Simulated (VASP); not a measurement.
# Sb (P4/mmm) in VASP: further runs, part 2 of 3

VASP 6.6.1.

## Step 4: Electric field gradients, PBEsol (equal xx and yy strain of -1 %)

The input, INCAR:

```
SYSTEM = Sb
PREC = Accurate ; ENCUT = 400
EDIFF = 1E-8 ; ISMEAR = -1
SIGMA = 0.05 ; LREAL = .False.
LASPH = .True. ; NELM = 120
ALGO = Normal ; ISIF = 2
LWAVE = .False. ; LCHARG = .False.
GGA = PS ; LEFG = .True.
NBANDS = 8 ; GGA_COMPAT = .False.
```

The input, KPOINTS:

```
Automatic mesh
0
Gamma
  13 13 13
  0 0 0
```

The input, POSCAR:

```
Sb
1.0
    3.1284000000      0.0000000000      0.0000000000
    0.0000000000      3.1284000000      0.0000000000
    0.0000000000      0.0000000000      3.1600000000
Sb
1
Direct
    0.0000000000      0.0000000000      0.0000000000
```

Potentials or basis: VASP PAW PBE potentials, release 64 (Sb).

Started as:

```sh
> cat potpaw_PBE.64/Sb/POTCAR > POTCAR
> mpirun -np 1 vasp_std > vasp.out
```

OUTCAR:

```text
SYSTEM = Sb
   PREC = Accurate
   ENCUT = 400
   EDIFF = 1E-8
   ISMEAR = -1
   LREAL = .False.
   LASPH = .True.
   NELM = 120
   ISIF = 2
   GGA = PS

 ion  position               nearest neighbor table
   1  0.000  0.000  0.000-

  LATTYP: Found a simple tetragonal cell.
 ALAT       =     3.1284000000
 C/A-ratio  =     1.0101010101

  Lattice vectors:

 A1 = (   3.1284000000,   0.0000000000,   0.0000000000)
 A2 = (   0.0000000000,   3.1284000000,   0.0000000000)
 A3 = (   0.0000000000,   0.0000000000,   3.1600000000)

Analysis of symmetry for initial positions (statically):
=====================================================================
 Subroutine PRICEL returns:
 Original cell was already a primitive cell.

 Routine SETGRP: Setting up the symmetry group for a
 simple tetragonal supercell.

 Subroutine GETGRP returns: Found 16 space group operations
 (whereof 16 operations were pure point group operations)
 out of a pool of 16 trial point group operations.

The static configuration has the point symmetry D_4h.

Analysis of symmetry for dynamics (positions and initial velocities):
=====================================================================
 Subroutine PRICEL returns:
 Original cell was already a primitive cell.

 Routine SETGRP: Setting up the symmetry group for a
 simple tetragonal supercell.

 Subroutine GETGRP returns: Found 16 space group operations
 (whereof 16 operations were pure point group operations)
 out of a pool of 16 trial point group operations.

The dynamic configuration has the point symmetry D_4h.

 Subroutine INISYM returns: Found 16 space group operations
 (whereof 16 operations are pure point group operations),
 and found     1 'primitive' translations

----------------------------------------------------------------------------------------

                                     Primitive cell

  volume of cell :      30.9266

  direct lattice vectors                    reciprocal lattice vectors
     3.128400000  0.000000000  0.000000000     0.319652218  0.000000000  0.000000000
     0.000000000  3.128400000  0.000000000     0.000000000  0.319652218  0.000000000
     0.000000000  0.000000000  3.160000000     0.000000000  0.000000000  0.316455696

  length of vectors
     3.128400000  3.128400000  3.160000000     0.319652218  0.319652218  0.316455696

  position of ions in fractional coordinates (direct lattice)
     0.000000000  0.000000000  0.000000000

  ion indices of the primitive-cell ions
   primitive index   ion index
                 1           1

----------------------------------------------------------------------------------------

 KPOINTS: Automatic mesh

Automatic generation of k-mesh.
 Grid dimensions read from file:
 generate k-points for:   13   13   13

 Generating k-lattice:

  Cartesian coordinates                     Fractional coordinates (reciprocal lattice)
     0.024588632  0.000000000  0.000000000     0.076923077  0.000000000  0.000000000
     0.000000000  0.024588632  0.000000000     0.000000000  0.076923077  0.000000000
[... 66 lines left out ...]
   POTIM  = 0.5000    time-step for ionic-motion
   TEBEG  =    0.0;   TEEND  =   0.0 temperature during run
   PSTRESS=    0.0 pullay stress
   NELECT =       5.0000    total number of electrons
   NUPDOWN=      -1.0000    fix difference up-down
   EMIN   =  10.00;   EMAX   =-10.00  energy-range for DOS
   EFERMI =   0.00;   METHOD = LEGACY
   ISMEAR =    -1;   SIGMA  =   0.05  broadening in eV -4-tet -1-fermi 0-gaus
   EFERMI_NEDOS =   21; number of points for ismear=-14 and -15
   IALGO  =     38    algorithm
   IMIX   =      4    mixing-type and parameters
     AMIX     =   0.40;   BMIX     =  1.00
     AMIX_MAG =   1.60;   BMIX_MAG =  1.00
  volume/ion in A,a.u.               =      30.93       208.70
  Fermi-wavevector in a.u.,A,eV,Ry     =   0.891841  1.685336 10.821816  0.795381
  Thomas-Fermi vector in A             =   2.013714
   LORBIT       =      0    0 simple, 1 ext, 2 COOP (PROOUT), +10 PAW based schemes
   GGA     = PS    functional components
   LHFCALC =     F    Hartree Fock is set to
   AEXX    =    0.0000 exact exchange contribution
   IVDW    =     0    specifies the selected vdW correction
   LEPSILON=     F    determine dielectric tensor
   LRPA    =     F    only Hartree local field effects (RPA)
 non-spin polarized calculation
  energy-cutoff  :      400.00
  volume of cell :       30.93
 maximum number of plane-waves:       587
   NGX = 11   NGY = 11   NGZ = 11

 number of electron       5.0000000 magnetization

 Free energy of the ion-electron system (eV)
  ---------------------------------------------------
  ext. energy  EPLUGINS =         0.00000000
  ---------------------------------------------------
  free energy    TOTEN  =        -4.51810516 eV

  energy without entropy =       -4.51521750  energy(sigma->0) =       -4.51666133

 E-fermi :   6.5942     XC(G=0):  -9.6028

 val. band max:        6.5805657447   @ k =   0.2308   0.1538   0.3077
 cond. band min:       6.6212078246   @ k =   0.3077   0.2308   0.1538
 fundamental gap:      0.0406420799
 Fermi energy:         6.5942493932

 k-point     1 :       0.0000    0.0000    0.0000
  band No.  band energies     occupation
      1      -5.5887      2.00000
      2       9.5291      0.00000
      3       9.8003      0.00000
      4       9.8003      0.00000
      5      13.3736      0.00000
      6      13.5176      0.00000
      7      14.4748      0.00000
      8      24.0179      0.00000
[... 243 lines left out ...]
 k-point    24 :       0.3846    0.3077    0.0000
  band No.  band energies     occupation
      1      -2.4764      2.00000
      2       3.2784      2.00000
      3       5.1725      2.00000
      4      11.4626      0.00000
      5      12.2723      0.00000
      6      16.6175      0.00000
      7      19.3211      0.00000
      8      19.7049      0.00000

 [... further k-points ...]

------------------------ aborting loop because EDIFF is reached ----------------------------------------

  FORCE on cell =-STRESS in cart. coord.  units (eV):
  Direction    XX          YY          ZZ          XY          YZ          ZX
  --------------------------------------------------------------------------------------
  -------------------------------------------------------------------------------------
  Total       -0.6793166     -0.6793166     -0.9637545      0.0000000     -0.0000000      0.0000000
  in kB      -35.1925865    -35.1925865    -49.9281357      0.0000000     -0.0000000      0.0000000
  external PRESSURE =     -40.1044363 kB  Pullay stress =       0.0000000 kB

 VOLUME and BASIS-vectors are now :
 -----------------------------------------------------------------------------
  energy-cutoff  :      400.00
  volume of cell :       30.93
      direct lattice vectors                 reciprocal lattice vectors
     3.128400000  0.000000000  0.000000000     0.319652218  0.000000000  0.000000000
     0.000000000  3.128400000  0.000000000     0.000000000  0.319652218  0.000000000
     0.000000000  0.000000000  3.160000000     0.000000000  0.000000000  0.316455696

 POSITION                                       TOTAL-FORCE (eV/Angst)
 -----------------------------------------------------------------------------------
      0.00000      0.00000      0.00000         0.000000      0.000000      0.000000
 -----------------------------------------------------------------------------------
    total drift:                               -0.000000     -0.000000      0.000000

  FREE ENERGIE OF THE ION-ELECTRON SYSTEM (eV)
  ---------------------------------------------------
  free  energy   TOTEN  =        -4.5181051590 eV

  energy  without entropy=       -4.5152174958  energy(sigma->0) =       -4.51666133

 Electric field gradients (V/A^2)
---------------------------------------------------------------------
 ion       V_xx      V_yy      V_zz      V_xy      V_xz      V_yz
---------------------------------------------------------------------
   1      -2.493    -2.493     4.986     0.000    -0.000    -0.000
---------------------------------------------------------------------

 Electric field gradients after diagonalization (V/A^2)
 (convention: |V_zz| > |V_xx| > |V_yy|)
----------------------------------------------------------------------
 ion       V_xx      V_yy      V_zz     asymmetry (V_yy - V_xx)/ V_zz
----------------------------------------------------------------------
   1      -2.493    -2.493     4.986       0.000
----------------------------------------------------------------------

           NMR quadrupolar parameters

 Cq : quadrupolar parameter    Cq=e*Q*V_zz/h
 eta: asymmetry parameters     (V_yy - V_xx)/ V_zz
 Q  : nuclear electric quadrupole moment in mb (millibarn)
----------------------------------------------------------------------
 ion       Cq(MHz)       eta       Q (mb)
----------------------------------------------------------------------
   1       0.012       0.000       1.000
----------------------------------------------------------------------
```

It took 22 s on 1 thread of Intel Xeon (Emerald Rapids), shared host; peak memory 0.15 GiB.

What came out:

* Free energy: -4.5181 eV
* Pressure: -4.0 GPa
* Band gap on the k mesh: zero (an odd number of electrons rules out a gap without spin polarisation)
* Largest electric field gradient by atom: Sb +5.0 V/Å²

Stress tensor (GPa, compression positive):
```
-3.52  0.00  0.00
 0.00 -3.52  0.00
 0.00  0.00 -4.99
```

Levels at points of the mesh, in eV from the Fermi level:
```csv
k point,band 1,band 2,band 3,band 4,band 5,band 6,band 7
"(0.00, 0.00, 0.00)",-12.18,2.93,3.21,3.21,6.78,6.92,7.88
```

Electric field gradients, principal values (V/Å²):
| atom | least | middle | greatest (by size) |
| --- | --- | --- | --- |
| 1 Sb | -2.493 | -2.493 | 4.986 |

Caveat: the cell differs from its parent crystal (equal xx and yy strain of -1 %); the cell stands under tension; without QUAD_EFG the Cq values of the log hold for a quadrupole moment of 1 mb, not for the nuclei; the PAW data sets were made with another functional, which shifts forces and pressure a little; spin-orbit coupling is left out, which moves the levels of the heavy elements; an odd number of electrons without spin polarisation forces a metal; a magnetic or distorted state may lie lower.

## Step 5: Electric field gradients, PBEsol (zz strain of +1 %)

The input, INCAR:

```
PREC = Accurate ; ENCUT = 400
EDIFF = 1E-8 ; ISMEAR = -1
SIGMA = 0.05 ; LREAL = False
LASPH = True ; NELM = 120
ALGO = Normal ; ISIF = 2
LWAVE = False ; LCHARG = False
GGA = PS ; LEFG = True
NBANDS = 8 ; GGA_COMPAT = False
```

The input, KPOINTS:

```
Automatic mesh
0
Gamma
  13 13 13
```

The input, POSCAR:

```
Sb
1.0
    3.1600000000      0.0000000000      0.0000000000
    0.0000000000      3.1600000000      0.0000000000
    0.0000000000      0.0000000000      3.1916000000
Sb
1
Direct
    0.0000000000      0.0000000000      0.0000000000
```

Potentials or basis: VASP PAW PBE potentials, release 64 (Sb).

Started as:

```sh
> cat potpaw_PBE.64/Sb/POTCAR > POTCAR
> mpirun -np 1 vasp_std > vasp.out
```

OUTCAR:

```text
PREC = Accurate
   ENCUT = 400
   EDIFF = 1E-8
   ISMEAR = -1
   LREAL = False
   LASPH = True
   NELM = 120
   ISIF = 2
   GGA = PS

 ion  position               nearest neighbor table
   1  0.000  0.000  0.000-

  LATTYP: Found a simple tetragonal cell.
 ALAT       =     3.1600000000
 C/A-ratio  =     1.0100000000

  Lattice vectors:

 A1 = (   3.1600000000,   0.0000000000,   0.0000000000)
 A2 = (   0.0000000000,   3.1600000000,   0.0000000000)
 A3 = (   0.0000000000,   0.0000000000,   3.1916000000)

Analysis of symmetry for initial positions (statically):
=====================================================================
 Subroutine PRICEL returns:
 Original cell was already a primitive cell.

[... 447 lines left out ...]
  in kB      -48.2165527    -48.2165527    -61.1243050      0.0000000      0.0000000     -0.0000000
  external PRESSURE =     -52.5191368 kB  Pullay stress =       0.0000000 kB

 VOLUME and BASIS-vectors are now :
 -----------------------------------------------------------------------------
  energy-cutoff  :      400.00
  volume of cell :       31.87
      direct lattice vectors                 reciprocal lattice vectors
     3.160000000  0.000000000  0.000000000     0.316455696  0.000000000  0.000000000
     0.000000000  3.160000000  0.000000000     0.000000000  0.316455696  0.000000000
     0.000000000  0.000000000  3.191600000     0.000000000  0.000000000  0.313322471

 POSITION                                       TOTAL-FORCE (eV/Angst)
 -----------------------------------------------------------------------------------
      0.00000      0.00000      0.00000         0.000000      0.000000      0.000000
 -----------------------------------------------------------------------------------
    total drift:                                0.000000      0.000000      0.000000

  FREE ENERGIE OF THE ION-ELECTRON SYSTEM (eV)
  ---------------------------------------------------
  free  energy   TOTEN  =        -4.4907770400 eV

  energy  without entropy=       -4.4877793320  energy(sigma->0) =       -4.48927819

 Electric field gradients (V/A^2)
---------------------------------------------------------------------
 ion       V_xx      V_yy      V_zz      V_xy      V_xz      V_yz
---------------------------------------------------------------------
   1      -2.247    -2.247     4.494    -0.000     0.000     0.000
---------------------------------------------------------------------

 Electric field gradients after diagonalization (V/A^2)
 (convention: |V_zz| > |V_xx| > |V_yy|)
----------------------------------------------------------------------
 ion       V_xx      V_yy      V_zz     asymmetry (V_yy - V_xx)/ V_zz
----------------------------------------------------------------------
   1      -2.247    -2.247     4.494       0.000
----------------------------------------------------------------------

           NMR quadrupolar parameters

 Cq : quadrupolar parameter    Cq=e*Q*V_zz/h
 eta: asymmetry parameters     (V_yy - V_xx)/ V_zz
 Q  : nuclear electric quadrupole moment in mb (millibarn)
----------------------------------------------------------------------
 ion       Cq(MHz)       eta       Q (mb)
----------------------------------------------------------------------
   1       0.011       0.000       1.000
----------------------------------------------------------------------
```

Wall time 22 s (1 thread of Intel Xeon (Emerald Rapids), shared host); peak memory 0.16 GiB.

What came out:

```
Free energy                             : -4.4908 eV
Pressure                                : -5.3 GPa
Band gap on the k mesh                  : zero (an odd number of electrons rules out a gap without spin polarisation)
Largest electric field gradient by atom : Sb +4.5 V/Å²
```

Stress tensor (GPa, compression positive):
```
-4.82  0.00  0.00
 0.00 -4.82  0.00
 0.00  0.00 -6.11
```

Levels at points of the mesh, in eV from the Fermi level:
| k point | band 1 | band 2 | band 3 | band 4 | band 5 | band 6 | band 7 |
| --- | --- | --- | --- | --- | --- | --- | --- |
| (0.00, 0.00, 0.00) | -11.96 | 2.87 | 3.13 | 3.13 | 6.76 | 6.90 | 7.71 |

Electric field gradients, principal values (V/Å²):
| atom | least | middle | greatest (by size) |
| --- | --- | --- | --- |
| 1 Sb | -2.247 | -2.247 | 4.494 |

Caveat: the cell differs from its parent crystal (zz strain of +1 %); the cell stands under tension; without QUAD_EFG the Cq values of the log hold for a quadrupole moment of 1 mb, not for the nuclei; the PAW data sets were made with another functional, which shifts forces and pressure a little; spin-orbit coupling is left out, which moves the levels of the heavy elements; an odd number of electrons without spin polarisation forces a metal; a magnetic or distorted state may lie lower.

[end of part 2 of 3]

The gap in the log of VASP goes by the Fermi energy; the results here count the filled bands.